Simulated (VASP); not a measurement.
Crystal: YMn2.

```
Y Mn
1.0
     0.00000    3.83000    3.83000
     3.83000    0.00000    3.83000
     3.83000    3.83000    0.00000
Y Mn
2 4
Direct
  0.50000 0.50000 0.50000
  0.75000 0.75000 0.75000
  0.12500 0.12500 0.12500
  0.62500 0.12500 0.12500
  0.12500 0.12500 0.62500
  0.12500 0.62500 0.12500
```

Base run:

```yaml
Program: VASP 6.6.1
Functional: PBE
Potentials_or_basis: VASP PAW PBE potentials, release 64 (Y_sv, Mn_pv)
Cutoff: 500 eV
k_mesh: 8 × 8 × 8
Occupations: gaussian, width 0.1 eV
Spin: collinear spin, ferrimagnetic start
Starting_moments: "[-0.32, -0.32, 3.52, 3.52, 3.52, 3.52] μB"
Fixed_moment: 12.5 μB
```

Its results: pressure 0.8 GPa; site moments Y -0.38; Mn +3.20 μB.

The run is repeated on the same cell with these changes: fixed moment from 12.5 μB to 5 μB; moments at the start from [-0.32, -0.32, 3.52, 3.52, 3.52, 3.52] to [-0.27, -0.27, 1.62, 1.62, 1.62, 1.62]. What comes out?

Pressure -14.0 GPa; site moments Y -0.33; Mn +1.47 μB.

Caveats: the total moment is fixed, so each spin has its own Fermi level and the state may be an excited one; the cell stands under tension (at least some runs).

Of two timed runs behind this (PBE single point; inputs of 6 atoms), the shorter took 5.1 min of wall time and the longer 7.7 min, on one MPI rank of Intel Xeon Platinum 8259CL (Skylake/Cascade Lake). Launch command: `mpirun -np 1 vasp_std > vasp.out`. The hosts were shared, so the times are rough.
